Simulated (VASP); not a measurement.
Input of a VASP 6.6.1 run:

INCAR

```
SYSTEM = TaN
ALGO = Normal
EDIFF = 1E-6
ENCUT = 520
GGA = PS
ISIF = 2
ISMEAR = 0
LASPH = .TRUE.
LCHARG = .FALSE.
LREAL = .FALSE.
LWAVE = .FALSE.
NBANDS = 15
NELM = 60
PREC = Accurate
SIGMA = 0.15
```

KPOINTS

```
k-points
0
G
  18 18 16
  0 0 0
```

File POSCAR:

```
TaN
1.0
    2.9379988584      0.0000000000      0.0000000000
   -1.4689994292      2.5443816477      0.0000000000
    0.0000000000      0.0000000000      2.8830000000
Ta N
1 1
Direct
    0.3183589795      0.6367179589      0.4775384692
    0.0000000000      0.0000000000      0.0000000000
```

Potentials or basis: VASP PAW PBE potentials, release 64 (Ta_pv, N).

Launch:

```sh
$ cat potpaw_PBE.64/Ta_pv/POTCAR potpaw_PBE.64/N/POTCAR > POTCAR
$ mpirun -np 1 vasp_std > vasp.out
```

(1) Predict the largest force.

(2) What does it give for the pressure?

(3) What does it give for the band gap on the k mesh?

## Answers

(1) 1.397 eV/Å.

(2) -2.3 GPa.

(3) zero (bands 8 and 9 overlap by 0.19 eV).

Caveat: the cell differs from its parent crystal (all Ta atoms moved +0.100 Å, as atom 1 towards its neighbour atom 2 (N) at 2.226 Å); the PAW data sets were made with another functional, which shifts forces and pressure a little; spin-orbit coupling is left out, which moves the levels of the heavy elements.

Timing: the PBEsol single point behind this (2 atoms in its input) took 4.7 min on one MPI rank of Intel Xeon Platinum 8259CL (Skylake/Cascade Lake). The host was shared, so the time is rough.
